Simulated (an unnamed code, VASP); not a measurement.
**HW16S32 in VASP and in the unnamed code**

```xyz
49
Lattice="-3.1580 -5.4698 0.0000 9.4740 -5.4698 0.0000 0.0000 1.8233 12.3267" Properties=species:S:1:pos:R:3 pbc="T T T"
W    -0.0002   -0.0302    0.0066
W    -1.5789   -2.7590    0.0097
W     1.5913   -2.7486    0.0188
W    -0.0008   -1.8339    6.2008
W     0.0086   -5.4955    0.0077
W    -1.5767   -4.5715    6.1984
W     3.1515   -5.4993   -0.0151
W     1.5802   -4.5727    6.2063
W     4.7276   -2.7704    0.0098
W     3.1586   -1.8336    6.2058
W     4.7315   -8.2366    0.0047
W     3.1597   -7.3045    6.2005
W     6.3056   -5.4980    0.0052
W     4.7396   -4.5677    6.2039
W     7.8938   -4.5685    6.1957
W     6.3164   -7.3046    6.1953
S     0.0014   -0.0103    4.6224
S    -1.5763   -2.7466    4.6228
S     1.5783   -2.7480    4.6337
S     0.0050   -1.8442   10.7657
S     0.0053   -5.4842    4.6258
S    -1.5744   -4.5826   10.7588
S     3.1620   -5.4776    4.6261
S     1.5840   -4.5983   10.7551
S     4.7405   -2.7440    4.6315
S     3.1536   -1.8497   10.7548
S     4.7383   -8.2145    4.6204
S     3.1604   -7.3244   10.7545
S     6.3152   -5.4789    4.6219
S     4.7278   -4.5887   10.7518
S     7.8931   -4.5838   10.7604
S     6.3167   -7.3211   10.7641
S    -0.0004   -0.0111    7.7733
S    -1.5795   -2.7485    7.7729
S     1.5785   -2.7472    7.7809
S    -0.0024   -3.6705    1.5859
S    -0.0008   -5.4838    7.7792
S     1.5861   -0.9263    1.5904
S     3.1632   -5.4851    7.7777
S     1.5766   -6.4120    1.5841
S     4.7390   -2.7462    7.7816
S     3.1713   -3.5568    1.6435
S     4.7393   -8.2188    7.7725
S     6.3207   -3.6804    1.5845
S     6.3202   -5.4842    7.7733
S     4.7255   -6.4107    1.5739
S     7.8881   -6.4060    1.5858
S     6.3116   -9.1472    1.5803
H     3.1777   -2.5839    2.7133
```

Alike in both runs: task single point; functional PBE; k mesh 2 × 1 × 1; occupations gaussian, width 0.05 eV; collinear spin.

```csv
,VASP,unnamed code
version,VASP 6.6.1,unnamed code
potentials or method,"VASP PAW PBE potentials, release 64 (W_sv, S, H)","scalar-relativistic, plane waves, PAW"
plane-wave cutoff (eV),520,420
valence electrons in the cell,417,417
```

VASP gave:

* gap on the k mesh at the Fermi level (eV): none
* rms of the force components (eV/Å): 0.008
* net moment per atom (μB): 0.00

Q: What did the unnamed code give for the same quantities?

A: gap on the k mesh at the Fermi level (eV): none; rms of the force components (eV/Å): 0.006; net moment per atom (μB): 0.00.

Atom by atom the forces differ by 0.006 eV/Å (rms over components). A gap of «none» marks a metal or a gap that the smearing closes. The unnamed code's warnings: filled band counts differ across k points, seeded moment not kept.

The k mesh is coarse, so the values compare programs but aren't converged. Spin-orbit coupling is off throughout.

Cost of the runs:

- unnamed code: 299 s of wall time on 4 threads of an Arm Neoverse N1, started by `dft run input.yaml --threads 4 --pin off --max-ram 10240MiB --backend cpu --events-out ev --progress --plain --runs-dir out`.

Each time is that of a single run on a host shared with other jobs, which can slow it. A run may also have computed things that aren't shown. The unnamed code was a development build. These times show the scale of the cost.
